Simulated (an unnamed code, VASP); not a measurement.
Two plane-wave programs on Sr

The input INCAR:

```
SYSTEM = Sr
ALGO     = Normal         ! electronic algorithm
EDIFF    = 1E-6           ! SCF threshold, eV
ENCUT    = 500            ! plane-wave cutoff, eV
GGA      = CA             ! functional
GGA_COMPAT= .False.      
ISIF     = 2              ! what is computed and relaxed
ISMEAR   = -1             ! smearing method
LASPH    = .True.         ! aspherical terms in the spheres
LCHARG   = .True.         ! write CHGCAR
LELF     = .True.         ! ELF
LREAL    = .False.        ! projectors in reciprocal space
LVHAR    = .True.       
LWAVE    = .False.        ! write WAVECAR
NBANDS   = 11             ! bands
NELM     = 120            ! most SCF steps
PREC     = Accurate       ! precision mode
SIGMA    = 0.1            ! smearing width, eV
```

The input KPOINTS:

```
k-points
0
Gamma
  14 14 14
  0 0 0
```

File POSCAR:

```
Sr
1.0
    0.0000000000      2.9028949114      2.9028949114
    2.9028949114      0.0000000000      2.9028949114
    2.9028949114      2.9028949114      0.0000000000
Sr
1
Direct
    0.0000000000      0.0000000000      0.0000000000
```

Input for the unnamed code:

```yaml
crystal:
  lattice:
    - [0.0, 2.9028949114, 2.9028949114]
    - [2.9028949114, 0.0, 2.9028949114]
    - [2.9028949114, 2.9028949114, 0.0]
  atoms:
    - { symbol: Sr, position: [0.0, 0.0, 0.0] }
hamiltonian:
  xc: lda
  pseudopotentials:
    kind: paw
    paw:
      Sr: "pseudopotentials/Sr.paw"
basis:
  ecutwfc: 420
  fft_grid_basis: typed
kpoints:
  mp_grid: { grid: [14, 14, 14], shift: [0, 0, 0] }
magnetization:
  spin_polarized: false
scf:
  occupations: { method: fermi_dirac, width: 0.1 }
  lower_state_search: "off"
output:
  stress: true
  write_density: true
  write_potential: true
  elf: true
  volumetric_format: npy
```

Alike in both runs: task single point; functional LDA; k mesh 14 × 14 × 14; occupations fermi-dirac, width 0.1 eV; no spin polarisation.

```csv
,VASP,unnamed code
version,VASP 6.6.1,unnamed code
potentials or method,"VASP PAW LDA potentials, release 64 (Sr_sv), cutoff 500 eV","plane waves (420 eV) with PAW, scalar-relativistic"
valence electrons in the cell,10,10
```

```tsv
	VASP	unnamed code	unnamed code less VASP
pressure (GPa)	0.0	0.0	+0.01
```

LDA's correlation is that of Perdew and Zunger in VASP and of Perdew and Wang (1992) in the unnamed code.

How long it took:

|  | unnamed code | VASP |
| --- | --- | --- |
| wall time | 2.1 s | not given |
| run on | 2 threads | 1 core |
| processor | Arm Neoverse V1 | Intel Xeon 8259CL |
| launch command | `dft run input.yaml --threads 2 --pin off --max-ram 5120MiB --backend cpu --events-out ev --progress --plain --runs-dir out` | `mpirun -np 1 vasp_std > vasp.out` |

Each time is that of a single run on a host shared with other jobs, which can slow it. A run may also have computed things that aren't shown. The unnamed code was a development build.
